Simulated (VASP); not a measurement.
Sc3PIr4: single point with PBE

Crystal: Sc3PIr4.

```
Sc P Ir
1.0
     5.33116    0.00000    0.00000
     0.00000    5.33116    0.00000
     0.00000    0.00000    5.33116
Sc P Ir
3 1 4
Direct
  0.00000 0.00000 0.50000
  0.00000 0.50000 0.00000
  0.50000 0.00000 0.00000
  0.00000 0.00000 0.00000
  0.31354 0.68646 0.68646
  0.68646 0.68646 0.31354
  0.68646 0.31354 0.68646
  0.31354 0.31354 0.31354
```

The cell was generated, and may not be a known phase.

```
Program             : VASP 6.6.1
Task                : single point
Functional          : PBE
Potentials or basis : VASP PAW PBE potentials, release 64 (Sc_sv, P, Ir)
Cutoff              : 500 eV
k mesh              : 3 × 3 × 3
Occupations         : gaussian, width 0.2 eV
Spin                : no spin polarisation
```

* Pressure: 0.8 GPa
* Largest force: 0.034 eV/Å
* Band gap on the k mesh: 0.16 eV (least direct gap 0.26 eV)

Forces in eV/Å, atoms in the order of the input:
```
Sc   0.000  0.000  0.000
Sc   0.000  0.000  0.000
Sc   0.000  0.000  0.000
P    0.000  0.000  0.000
Ir   0.019 -0.019 -0.019
Ir  -0.019 -0.019  0.019
Ir  -0.019  0.019 -0.019
Ir   0.019  0.019  0.019
```

Levels at points of the mesh, in eV from the valence-band top:
| k point | band 35 | band 36 | band 37 | band 38 | band 39 | band 40 |
| --- | --- | --- | --- | --- | --- | --- |
| (0.00, 0.00, 0.00) | 0.00 | 0.00 | 0.00 | 0.38 | 0.38 | 0.38 |

Run time: 51 s on 1 thread of Intel(R) Xeon(R) Processor (Emerald Rapids), with other jobs on the host, peak memory 0.25 GiB.

Caveat: spin-orbit coupling is left out, which moves the levels of the heavy elements; an odd mesh through Γ misses points on the zone boundary, where band edges can lie.
